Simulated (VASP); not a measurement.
Set up this calculation in VASP 6.6.1, as the native input.

```yaml
Task: single point
Functional: PBEsol
Potentials_or_basis: VASP PAW PBE potentials, release 64 (Si, Ge_d)
Cutoff: 520 eV
k_mesh: 6 × 6 × 6
Occupations: gaussian, width 0.03 eV
Spin: no spin polarisation
Dipole_correction: no
Further_INCAR_settings: ALGO = Normal; EDIFF = 1e-07; NBANDS = 31
```

The structure of Si7Ge lies in POSCAR:

```
Si7Ge
1.0
    5.9728379705      0.2313618810      0.1151712021
    0.2313618810      5.5082435162     -0.0546013893
    0.1151712021     -0.0546013893      5.5296575660
Si Ge
7 1
Direct
    0.2731954006      0.2963181680      0.2438155390
   -0.0234510288      0.4875572429      0.4462872320
    0.4888480776      0.4721469746      0.0182460717
    0.4852796404      0.0017125688      0.5059822171
    0.7531063245      0.2556329509      0.7185952733
    0.7074386680      0.7429095044      0.2481351225
    0.2919957351      0.7746549380      0.7913797694
    0.0235871826     -0.0309323476      0.0275587751
```

This cell differs from its parent crystal: atoms moved at random and the cell strained at random.

The input as run:

INCAR

```
ALGO     = Normal         # electronic algorithm
EDIFF    = 1E-7           # SCF threshold, eV
ENCUT    = 520            # plane-wave cutoff, eV
GGA      = PS             # functional
ISIF     = 2              # what is computed and relaxed
ISMEAR   = 0              # smearing method
LASPH    = True           # aspherical terms in the spheres
LCHARG   = True           # write CHGCAR
LELF     = True           # ELF
LREAL    = False          # projectors in reciprocal space
LVHAR    = True         
LWAVE    = False          # write WAVECAR
NBANDS   = 31             # bands
NELM     = 100            # most SCF steps
PREC     = Accurate       # precision mode
SIGMA    = 0.03           # smearing width, eV
```

KPOINTS

```
k-points
0
Gamma
  6 6 6
```

Potentials or basis: VASP PAW PBE potentials, release 64 (Si, Ge_d).

Run with:

```console
$ cat potpaw_PBE.64/Si/POTCAR potpaw_PBE.64/Ge_d/POTCAR > POTCAR
$ mpirun -np 1 vasp_std > vasp.out
```

Results of the run:

The pressure is -3.1 GPa and the largest force is 5.360 eV/Å. The band gap on the k mesh is zero (bands 21 and 22 overlap by 0.61 eV).

Caveat: the cell differs from its parent crystal (atoms moved at random and the cell strained at random); the cell stands under tension; semilocal functionals underestimate gaps, and a narrow one can read as zero; the PAW data sets were made with another functional, which shifts forces and pressure a little.

It took 7.2 min on 1 thread of Intel(R) Xeon(R) Platinum 8259CL CPU @ 2.50GHz (Skylake/Cascade Lake), on a shared host, peak memory 0.64 GiB.
